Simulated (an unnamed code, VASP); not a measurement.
**Two plane-wave programs on Ta2N**

INCAR

```
PREC = Accurate
ENCUT = 520
EDIFF = 1E-6
ISMEAR = 0
SIGMA = 0.15
LREAL = False
LASPH = True
NELM = 80
ALGO = Normal
ISIF = 2
LWAVE = False
LCHARG = False
GGA = PS
NBANDS = 20
```

KPOINTS

```
regular mesh
0
Gamma
  18 18 10
```

File POSCAR:

```
Ta2N
1.0
    3.1407544543      0.0000000000      0.0000000000
   -1.5703772272      2.7199731445      0.0000000000
    0.0000000000      0.0000000000      4.6338691219
Ta N
2 1
Direct
    0.6666666667      0.3333333333      0.7463700642
    0.3333333333      0.6666666667      0.2536299358
    0.0000000000      0.0000000000      0.0000000000
```

Input for the unnamed code:

```yaml
crystal:
  lattice:
    - [3.1407544543, 0.0, 0.0]
    - [-1.5703772272, 2.7199731445, 0.0]
    - [0.0, 0.0, 4.6338691219]
  atoms:
    - { symbol: Ta, position: [0.6666666667, 0.3333333333, 0.7463700642] }
    - { symbol: Ta, position: [0.3333333333, 0.6666666667, 0.2536299358] }
    - { symbol: "N", position: [0.0, 0.0, 0.0] }
basis:
  ecutwfc: 520.0
kpoints:
  mp_grid: { grid: [18, 18, 10] }
hamiltonian:
  xc: pbesol
  pseudopotentials: { kind: paw, paw: { folder: soft_1 } }
scf:
  occupations: { method: gaussian, width: 0.15 }
output:
  forces: true
  stress: true
  eigenvalues: true
```

Alike in both runs: task single point; functional PBEsol; k mesh 18 × 18 × 10; occupations gaussian, width 0.15 eV; no spin polarisation.

|  | VASP | unnamed code |
| --- | --- | --- |
| version | VASP 6.6.1 | unnamed code |
| potentials or method | VASP PAW PBE potentials, release 64 (Ta_pv, N) | scalar-relativistic, plane waves, PAW |
| plane-wave cutoff (eV) | 520 | 520 |
| valence electrons in the cell | 27 | 31 |

|  | VASP | unnamed code | unnamed code less VASP |
| --- | --- | --- | --- |
| gap on the k mesh at the Fermi level (eV) | none | none | - |
| pressure (GPa) | 1.1 | 0.5 | -0.61 |
| traceless stress, the component that is largest in VASP (GPa) | 9.66 | 9.75 | +0.093 |
| rms of the force components (eV/Å) | 0.179 | 0.207 | +0.0272 |

VASP's potentials were made for PBE, not for PBEsol, and the unnamed code warns of the same on its side. Atom by atom the forces differ by 0.027 eV/Å (rms over components). A gap of «none» marks a metal or a gap that the smearing closes. The functional is the same, so the differences come from potentials, cutoffs and numerics. VASP's potentials hold 27 valence electrons a cell and the unnamed code's 31, so a difference there can come from the potentials and not from the codes.

Neither program's run includes spin-orbit coupling.

How long it took:

|  | unnamed code | VASP |
| --- | --- | --- |
| wall time | 5.5 s | not given |
| run on | 2 threads | 1 core |
| processor | Intel Xeon 6975P-C (Granite Rapids) | Intel Xeon 6975P-C (Granite Rapids) |
| launch command | `dft run input.yaml --threads 2 --pin off --max-ram 4096MiB --backend cpu --events-out ev --progress --plain --runs-dir out` | `mpirun -np 1 vasp_std > vasp.out` |

Each time is that of a single run on a host shared with other jobs, which can slow it. A run may also have computed things that aren't shown. The unnamed code was a development build. These times show the scale of the cost.
